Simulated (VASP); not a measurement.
# Ca2C (Fm-3m) in VASP: notebook

The runs below take Ca2C through single point, with PBE, LDA, PBEsol, r2SCAN.

All numbers are computed with VASP 6.6.1; they aren't measurements. Logs are shortened: lines on timing, memory, paths and dates and some standing lists are left out, and cuts for length are marked.

**1. The cell of the first run**

It takes space group Fm-3m (No. 225, cubic). The conventional cell has a = 6.257 Å, b = 6.257 Å, c = 6.257 Å, α = 90.00°, β = 90.00°, γ = 90.00°. C (site symmetry m-3m) has 8 Ca at 2.71 Å within 3.6 Å. Within 3.6 Å of Ca (site symmetry -43m) lie 4 C at 2.71 Å and 6 Ca at 3.13 Å.

**2. Single point, PBE**

Contents of INCAR:

```
SYSTEM = Ca2C
PREC     = Accurate       ! precision mode
ENCUT    = 520            ! plane-wave cutoff, eV
EDIFF    = 1E-7           ! SCF threshold, eV
ISMEAR   = 0              ! smearing method
SIGMA    = 0.01           ! smearing width, eV
LREAL    = .FALSE.        ! projectors in reciprocal space
LASPH    = .TRUE.         ! aspherical terms in the spheres
NELM     = 100            ! most SCF steps
ALGO     = Normal         ! electronic algorithm
ISIF     = 2              ! what is computed and relaxed
LWAVE    = .FALSE.        ! write WAVECAR
LCHARG   = .FALSE.        ! write CHGCAR
GGA      = PE             ! functional
NBANDS   = 19             ! bands
```

Contents of KPOINTS:

```
regular mesh
0
G
  4 4 4
  0 0 0
```

Contents of POSCAR:

```
Ca2C
1.0
    0.0000000000      3.1285803954      3.1285803954
    3.1285803954      0.0000000000      3.1285803954
    3.1285803954      3.1285803954      0.0000000000
C Ca
1 2
Direct
    0.0000000000      0.0000000000      0.0000000000
    0.2500000000      0.2500000000      0.2500000000
    0.7500000000      0.7500000000      0.7500000000
```

Potentials or basis: VASP PAW PBE potentials, release 64 (C, Ca_sv).

The run is started by

```
$ cat potpaw_PBE.64/C/POTCAR potpaw_PBE.64/Ca_sv/POTCAR > POTCAR
$ mpirun -np 1 vasp_std > vasp.out
```

OUTCAR:

```text
SYSTEM = Ca2C
   PREC = Accurate
   ENCUT = 520
   EDIFF = 1E-7
   ISMEAR = 0
   LREAL = .FALSE.
   LASPH = .TRUE.
   NELM = 100
   ISIF = 2
   GGA = PE

 ion  position               nearest neighbor table
   1  0.000  0.000  0.000-
   2  0.250  0.250  0.250-   3 3.13   3 3.13   3 3.13   3 3.13   3 3.13   3 3.13
   3  0.750  0.750  0.750-   2 3.13   2 3.13   2 3.13   2 3.13   2 3.13   2 3.13

  LATTYP: Found a face centered cubic cell.
 ALAT       =     6.2571607908

  Lattice vectors:

 A1 = (   0.0000000000,   3.1285803954,   3.1285803954)
 A2 = (   3.1285803954,   0.0000000000,   3.1285803954)
 A3 = (   3.1285803954,   3.1285803954,   0.0000000000)

Analysis of symmetry for initial positions (statically):
=====================================================================
 Subroutine PRICEL returns:
 Original cell was already a primitive cell.

 Routine SETGRP: Setting up the symmetry group for a
 face centered cubic supercell.

 Subroutine GETGRP returns: Found 48 space group operations
 (whereof 48 operations were pure point group operations)
 out of a pool of 48 trial point group operations.

The static configuration has the point symmetry O_h .

Analysis of symmetry for dynamics (positions and initial velocities):
=====================================================================
 Subroutine PRICEL returns:
 Original cell was already a primitive cell.

 Routine SETGRP: Setting up the symmetry group for a
 face centered cubic supercell.

 Subroutine GETGRP returns: Found 48 space group operations
 (whereof 48 operations were pure point group operations)
 out of a pool of 48 trial point group operations.

The dynamic configuration has the point symmetry O_h .

 Subroutine INISYM returns: Found 48 space group operations
 (whereof 48 operations are pure point group operations),
 and found     1 'primitive' translations

----------------------------------------------------------------------------------------

                                     Primitive cell

  volume of cell :      61.2452

  direct lattice vectors                    reciprocal lattice vectors
     0.000000000  3.128580395  3.128580395    -0.159816894  0.159816894  0.159816894
     3.128580395  0.000000000  3.128580395     0.159816894 -0.159816894  0.159816894
     3.128580395  3.128580395  0.000000000     0.159816894  0.159816894 -0.159816894

  length of vectors
     4.424480826  4.424480826  4.424480826     0.276810980  0.276810980  0.276810980

  position of ions in fractional coordinates (direct lattice)
     0.000000000  0.000000000  0.000000000
     0.250000000  0.250000000  0.250000000
     0.750000000  0.750000000  0.750000000

  ion indices of the primitive-cell ions
   primitive index   ion index
                 1           1
                 2           2
                 3           3

----------------------------------------------------------------------------------------

 KPOINTS: regular mesh

Automatic generation of k-mesh.
 Grid dimensions read from file:
 generate k-points for:    4    4    4

 Generating k-lattice:

  Cartesian coordinates                     Fractional coordinates (reciprocal lattice)
    -0.039954223  0.039954223  0.039954223     0.250000000  0.000000000  0.000000000
     0.039954223 -0.039954223  0.039954223     0.000000000  0.250000000  0.000000000
     0.039954223  0.039954223 -0.039954223     0.000000000  0.000000000  0.250000000

  Length of vectors
     0.069202745  0.069202745  0.069202745

  Shift w.r.t. Gamma in fractional coordinates (k-lattice)
     0.000000000  0.000000000  0.000000000

 Subroutine IBZKPT returns following result:
 ===========================================

 Found      8 irreducible k-points:

 Following reciprocal coordinates:
            Coordinates               Weight
  0.000000  0.000000  0.000000      1.000000
  0.250000  0.000000  0.000000      8.000000
  0.500000  0.000000  0.000000      4.000000
  0.250000  0.250000  0.000000      6.000000
  0.500000  0.250000  0.000000     24.000000
 -0.250000  0.250000  0.000000     12.000000
  0.500000  0.500000  0.000000      3.000000
 -0.250000  0.500000  0.250000      6.000000
   k-points           NKPTS =      8   k-points in BZ     NKDIM =      8   number of bands    NBANDS=     19
   number of dos      NEDOS =    301   number of ions     NIONS =      3
   total plane-waves  NPLWV =  46656
   dimension x,y,z NGX =    36 NGY =   36 NGZ =   36
   dimension x,y,z NGXF=    72 NGYF=   72 NGZF=   72
   ions per type =               1   2
   NGX,Y,Z   is equivalent  to a cutoff of  13.53, 13.53, 13.53 a.u.
   NGXF,Y,Z  is equivalent  to a cutoff of  27.05, 27.05, 27.05 a.u.
 SYSTEM =  Ca2C
   PREC   = accura    normal or accurate (medium, high low for compatibility)
   ISTART =      0    job   : 0-new  1-cont  2-samecut
   ICHARG =      2    charge: 1-file 2-atom 10-const
   ISPIN  =      1    spin polarized calculation?
   LNONCOLLINEAR =      F non collinear calculations
   LSORBIT =      F    spin-orbit coupling
   LASPH  =      T    aspherical Exc in radial PAW
   ENCUT  =  520.0 eV  38.22 Ry    6.18 a.u.   8.23  8.23  8.23*2*pi/ulx,y,z
   NELM   =    100;   NELMIN=  2; NELMDL= -5     # of ELM steps
   EDIFF  = 0.1E-06   stopping-criterion for ELM
   LREAL  =      F    real-space projection
   EDIFFG = 0.1E-05   stopping-criterion for IOM
   NSW    =      0    number of steps for IOM
   IBRION =     -1    ionic relax: 0-MD 1-quasi-New 2-CG
   NFREE  =      0    steps in history (QN), initial steepest desc. (CG)
   ISIF   =      2    stress and relaxation
   ISYM   =      2    0-nonsym 1-usesym 2-fastsym
   POTIM  = 0.5000    time-step for ionic-motion
   TEBEG  =    0.0;   TEEND  =   0.0 temperature during run
   PSTRESS=    0.0 pullay stress
   NELECT =      24.0000    total number of electrons
   NUPDOWN=      -1.0000    fix difference up-down
   EMIN   =  10.00;   EMAX   =-10.00  energy-range for DOS
   EFERMI =   0.00;   METHOD = LEGACY
   ISMEAR =     0;   SIGMA  =   0.01  broadening in eV -4-tet -1-fermi 0-gaus
   EFERMI_NEDOS =   21; number of points for ismear=-14 and -15
   IALGO  =     38    algorithm
   IMIX   =      4    mixing-type and parameters
     AMIX     =   0.40;   BMIX     =  1.00
     AMIX_MAG =   1.60;   BMIX_MAG =  1.00
  volume/ion in A,a.u.               =      20.42       137.77
  Fermi-wavevector in a.u.,A,eV,Ry     =   1.197994  2.263880 19.526936  1.435189
  Thomas-Fermi vector in A             =   2.333894
   LORBIT       =      0    0 simple, 1 ext, 2 COOP (PROOUT), +10 PAW based schemes
   GGA     = PE    functional components
   LHFCALC =     F    Hartree Fock is set to
   AEXX    =    0.0000 exact exchange contribution
   IVDW    =     0    specifies the selected vdW correction
   LEPSILON=     F    determine dielectric tensor
   LRPA    =     F    only Hartree local field effects (RPA)
 non-spin polarized calculation
 Gauss-broadening in eV      SIGMA  =   0.01
  energy-cutoff  :      520.00
  volume of cell :       61.25
 maximum number of plane-waves:      1676
 NGX is ok and might be reduce to    36

 number of electron      24.0000003 magnetization

 Free energy of the ion-electron system (eV)
  ---------------------------------------------------
  ext. energy  EPLUGINS =         0.00000000
  ---------------------------------------------------
  free energy    TOTEN  =       -12.05690236 eV

  energy without entropy =      -12.05690236  energy(sigma->0) =      -12.05690236

 E-fermi :   3.3316     XC(G=0):  -9.4868

 val. band max:        3.2573359365   @ k =   0.5000   0.5000   0.0000
 cond. band min:       3.4593436529   @ k =   0.5000   0.5000   0.0000
 fundamental gap:      0.2020077164
 Fermi energy:         3.3315541129

 k-point     1 :       0.0000    0.0000    0.0000
  band No.  band energies     occupation
      1     -37.0454      2.00000
      2     -36.8321      2.00000
      3     -18.2125      2.00000
      4     -18.2125      2.00000
      5     -18.2125      2.00000
      6     -17.7764      2.00000
[... 11 lines left out ...]
     18       9.0564      0.00000
     19       9.8409      0.00000

 k-point     2 :       0.2500    0.0000    0.0000
  band No.  band energies     occupation
      1     -37.0131      2.00000
      2     -36.8622      2.00000
      3     -18.1750      2.00000
      4     -18.1559      2.00000
      5     -18.1559      2.00000
      6     -17.8742      2.00000
[... 11 lines left out ...]
     18       8.4141      0.00000
     19       9.2325      0.00000

 k-point     3 :       0.5000    0.0000    0.0000
  band No.  band energies     occupation
      1     -36.9366      2.00000
      2     -36.9366      2.00000
      3     -18.0648      2.00000
      4     -18.0435      2.00000
      5     -18.0127      2.00000
      6     -18.0127      2.00000
[... 11 lines left out ...]
     18       7.7177      0.00000
     19       7.8631      0.00000

 k-point     4 :       0.2500    0.2500    0.0000
  band No.  band energies     occupation
      1     -37.0082      2.00000
      2     -36.8660      2.00000
      3     -18.2617      2.00000
      4     -18.2617      2.00000
      5     -18.1128      2.00000
      6     -17.9423      2.00000
[... 11 lines left out ...]
     18       7.9118      0.00000
     19       8.6612      0.00000

 k-point     5 :       0.5000    0.2500    0.0000
  band No.  band energies     occupation
      1     -36.9609      2.00000
      2     -36.9107      2.00000
      3     -18.3084      2.00000
      4     -18.2366      2.00000
      5     -18.2214      2.00000
      6     -17.8138      2.00000
[... 11 lines left out ...]
     18       8.4772      0.00000
     19       8.7131      0.00000

 k-point     6 :      -0.2500    0.2500    0.0000
  band No.  band energies     occupation
      1     -36.9719      2.00000
      2     -36.9008      2.00000
      3     -18.3171      2.00000
      4     -18.0837      2.00000
      5     -18.0489      2.00000
      6     -17.9936      2.00000
[... 11 lines left out ...]
     18       8.2955      0.00000
     19       8.5677      0.00000

 k-point     7 :       0.5000    0.5000    0.0000
  band No.  band energies     occupation
      1     -36.9706      2.00000
      2     -36.8996      2.00000
      3     -18.4304      2.00000
      4     -18.3103      2.00000
      5     -18.3103      2.00000
      6     -17.7150      2.00000
[... 11 lines left out ...]
     18       8.3499      0.00000
     19       8.3499      0.00000

 k-point     8 :      -0.2500    0.5000    0.2500
  band No.  band energies     occupation
      1     -36.9353      2.00000
      2     -36.9353      2.00000
      3     -18.3813      2.00000
      4     -18.3603      2.00000
      5     -18.0198      2.00000
      6     -18.0198      2.00000
[... 11 lines left out ...]
     18       7.6814      0.00000
     19       9.0242      0.00000

------------------------ aborting loop because EDIFF is reached ----------------------------------------

  FORCE on cell =-STRESS in cart. coord.  units (eV):
  Direction    XX          YY          ZZ          XY          YZ          ZX
  --------------------------------------------------------------------------------------
  -------------------------------------------------------------------------------------
  Total        0.3470793      0.3470793      0.3470793      0.0000000      0.0000000     -0.0000000
  in kB        9.0796131      9.0796131      9.0796131      0.0000000      0.0000000     -0.0000000
  external PRESSURE =       9.0796131 kB  Pullay stress =       0.0000000 kB

 VOLUME and BASIS-vectors are now :
 -----------------------------------------------------------------------------
  energy-cutoff  :      520.00
  volume of cell :       61.25
      direct lattice vectors                 reciprocal lattice vectors
     0.000000000  3.128580395  3.128580395    -0.159816894  0.159816894  0.159816894
     3.128580395  0.000000000  3.128580395     0.159816894 -0.159816894  0.159816894
     3.128580395  3.128580395  0.000000000     0.159816894  0.159816894 -0.159816894

 POSITION                                       TOTAL-FORCE (eV/Angst)
 -----------------------------------------------------------------------------------
      0.00000      0.00000      0.00000         0.000000      0.000000      0.000000
      1.56429      1.56429      1.56429        -0.000000     -0.000000     -0.000000
      4.69287      4.69287      4.69287         0.000000      0.000000      0.000000
 -----------------------------------------------------------------------------------
    total drift:                                0.000000      0.000000      0.000000

  FREE ENERGIE OF THE ION-ELECTRON SYSTEM (eV)
  ---------------------------------------------------
  free  energy   TOTEN  =       -12.0569023625 eV

  energy  without entropy=      -12.0569023625  energy(sigma->0) =      -12.05690236
```

It took 13 s on 1 thread of Intel Xeon Platinum 8488C (Sapphire Rapids), shared host; peak memory 0.2 GiB.

Results:

- Free energy: -12.0569 eV
- Pressure: 0.9 GPa
- Band gap on the k mesh: 0.20 eV

Caveat: the k points lie up to 0.43 Å⁻¹ apart; the structure was generated, so it needn't be the stable form of Ca2C; semilocal functionals underestimate gaps, and a narrow one can read as zero. A k mesh can miss the band edges.

**3. Single point, LDA**

This run uses another cell than the first one, of 19.07 Å³/atom.

Contents of INCAR:

```
  PREC = Accurate
  ENCUT = 520
  EDIFF = 1E-6
  ISMEAR = -1
  SIGMA = 0.02
  LREAL = F
  LASPH = T
  NELM = 80
  ALGO = Normal
  ISIF = 2
  LWAVE = F
  LCHARG = F
  NBANDS = 19
```

Contents of KPOINTS:

```
Automatic mesh
0
Gamma
  6 6 6
```

Contents of POSCAR:

```
Ca2C
1.0
    0.0000000000      3.0581235595      3.0581235595
    3.0581235595      0.0000000000      3.0581235595
    3.0581235595      3.0581235595      0.0000000000
C Ca
1 2
Direct
    0.0000000000      0.0000000000      0.0000000000
    0.2500000000      0.2500000000      0.2500000000
    0.7500000000      0.7500000000      0.7500000000
```

Potentials or basis: VASP PAW LDA potentials, release 64 (C, Ca_sv).

The run is started by

```
$ cat potpaw_LDA.64/C/POTCAR potpaw_LDA.64/Ca_sv/POTCAR > POTCAR
$ mpirun -np 1 vasp_std > vasp.out
```

OUTCAR:

```text
PREC = Accurate
   ENCUT = 520
   EDIFF = 1E-6
   ISMEAR = -1
   LREAL = F
   LASPH = T
   NELM = 80
   ISIF = 2

 ion  position               nearest neighbor table
   1  0.000  0.000  0.000-
   2  0.250  0.250  0.250-   3 3.06   3 3.06   3 3.06   3 3.06   3 3.06   3 3.06
   3  0.750  0.750  0.750-   2 3.06   2 3.06   2 3.06   2 3.06   2 3.06   2 3.06

  LATTYP: Found a face centered cubic cell.
 ALAT       =     6.1162471190

  Lattice vectors:

[... 530 lines left out ...]

  FORCE on cell =-STRESS in cart. coord.  units (eV):
  Direction    XX          YY          ZZ          XY          YZ          ZX
  --------------------------------------------------------------------------------------
  -------------------------------------------------------------------------------------
  Total        0.1149030      0.1149030      0.1149030      0.0000000     -0.0000000      0.0000000
  in kB        3.2184519      3.2184519      3.2184519      0.0000000     -0.0000000      0.0000000
  external PRESSURE =       3.2184519 kB  Pullay stress =       0.0000000 kB

 VOLUME and BASIS-vectors are now :
 -----------------------------------------------------------------------------
  energy-cutoff  :      520.00
  volume of cell :       57.20
      direct lattice vectors                 reciprocal lattice vectors
     0.000000000  3.058123559  3.058123559    -0.163498953  0.163498953  0.163498953
     3.058123559  0.000000000  3.058123559     0.163498953 -0.163498953  0.163498953
     3.058123559  3.058123559  0.000000000     0.163498953  0.163498953 -0.163498953

 POSITION                                       TOTAL-FORCE (eV/Angst)
 -----------------------------------------------------------------------------------
      0.00000      0.00000      0.00000        -0.000000     -0.000000      0.000000
      1.52906      1.52906      1.52906         0.000000      0.000000      0.000000
      4.58719      4.58719      4.58719        -0.000000     -0.000000     -0.000000
 -----------------------------------------------------------------------------------
    total drift:                               -0.000000     -0.000000      0.000000

  FREE ENERGIE OF THE ION-ELECTRON SYSTEM (eV)
  ---------------------------------------------------
  free  energy   TOTEN  =       -13.8146186252 eV

  energy  without entropy=      -13.8142593012  energy(sigma->0) =      -13.81443896
```

Run time: 12 s. Hardware: 1 thread of Intel Xeon Platinum 8488C (Sapphire Rapids), shared host; peak memory 0.15 GiB.

What came out:

```
Free energy            : -13.8146 eV
Pressure               : 0.3 GPa
Band gap on the k mesh : 0.11 eV
```

Levels at points of the mesh, in eV from the valence-band top:
```
           k point  band 9  band 10  band 11  band 12  band 13  band 14  band 15  band 16
(0.00, 0.00, 0.00)   -8.40    -1.30    -1.30    -1.30     1.04     1.64     1.64     6.01
(0.50, 0.00, 0.00)   -7.67    -2.00    -0.52    -0.52     2.69     2.94     2.94     4.38
(0.50, 0.50, 0.00)   -7.52    -2.16     0.00     0.00     0.11     2.39     2.52     4.82
```

Caveat: the structure was generated, so it needn't be the stable form of Ca2C; semilocal functionals underestimate gaps, and a narrow one can read as zero. A k mesh can miss the band edges.

[end of part 1 of 2]
